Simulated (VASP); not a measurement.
Input of a VASP 6.6.1 run:

File INCAR:

```
ALGO = Normal
EDIFF = 1E-6
ENCUT = 520
GGA = PE
ISIF = 2
ISMEAR = 0
IVDW = 12
LASPH = T
LCHARG = F
LREAL = Auto
LWAVE = F
NBANDS = 87
NELM = 60
PREC = Accurate
SIGMA = 0.02
```

Contents of KPOINTS:

```
k-points
0
Gamma
  6 2 2
```

File POSCAR:

```
Zn2H10C8O11
1.0
    3.4123460192      0.0000000000      0.0085482859
    0.0000000000     10.3100336297      0.0000000000
   -0.8328928340      0.0000000000      8.8129524492
Zn H C O
2 10 8 11
Direct
    0.0000000000      0.5000000000      0.0000000000
    0.0000000000      0.0000000000      0.5000000000
    0.1676413899      0.6285874595      0.5645108718
    0.8323586101      0.1285874595      0.9354891282
    0.8323586101      0.3714125405      0.4354891282
    0.1676413899      0.8714125405      0.0645108718
    0.5359487042      0.1760881140      0.3923688755
    0.5359487042      0.3239118860      0.8923688755
    0.4640512958      0.8239118860      0.6076311245
    0.5584615035      0.2091332439      0.5765279596
    0.5584615035      0.2908667561      0.0765279596
    0.4415384965      0.7908667561      0.4234720404
    0.1595775083      0.5805647088      0.3192087841
    0.8404224917      0.0805647088      0.1807912159
    0.8404224917      0.4194352912      0.6807912159
    0.1595775083      0.9194352912      0.8192087841
    0.0845894053      0.5550497604      0.4792406793
    0.9154105947      0.0550497604      0.0207593207
    0.9154105947      0.4449502396      0.5207593207
    0.0845894053      0.9449502396      0.9792406793
    0.3316701205      0.6855616224      0.2881752315
    0.6683298795      0.1855616224      0.2118247685
    0.6683298795      0.3144383776      0.7118247685
    0.3316701205      0.8144383776      0.7881752315
    0.0467876418      0.4932718381      0.2233888448
    0.9532123582      0.9932718381      0.2766111552
    0.9532123582      0.5067281619      0.7766111552
    0.0467876418      0.0067281619      0.7233888448
    0.5067394046      0.1396881334      0.4960312632
    0.5067394046      0.3603118666      0.9960312632
    0.4932605954      0.8603118666      0.5039687368
```

Potentials or basis: VASP PAW PBE potentials, release 64 (Zn, H, C, O).

The run is started by

```console
$ cat potpaw_PBE.64/Zn/POTCAR potpaw_PBE.64/H/POTCAR potpaw_PBE.64/C/POTCAR potpaw_PBE.64/O/POTCAR > POTCAR
$ mpirun -np 1 vasp_std > vasp.out
```

(1) Predict the largest force.

(2) Estimate the band gap on the k mesh.

## Answers

(1) 2.295 eV/Å.

(2) 1.98 eV.

Caveat: the cell differs from its parent crystal (atoms taken out); forces of over 1 eV/Å act on the atoms, so gaps and moduli don't describe the material at rest.

The PBE+D3(BJ) single point behind this (31 atoms in its input) took 31 min (wall time) on one MPI rank of Intel Xeon 8259CL. The host was shared, so the time is rough.
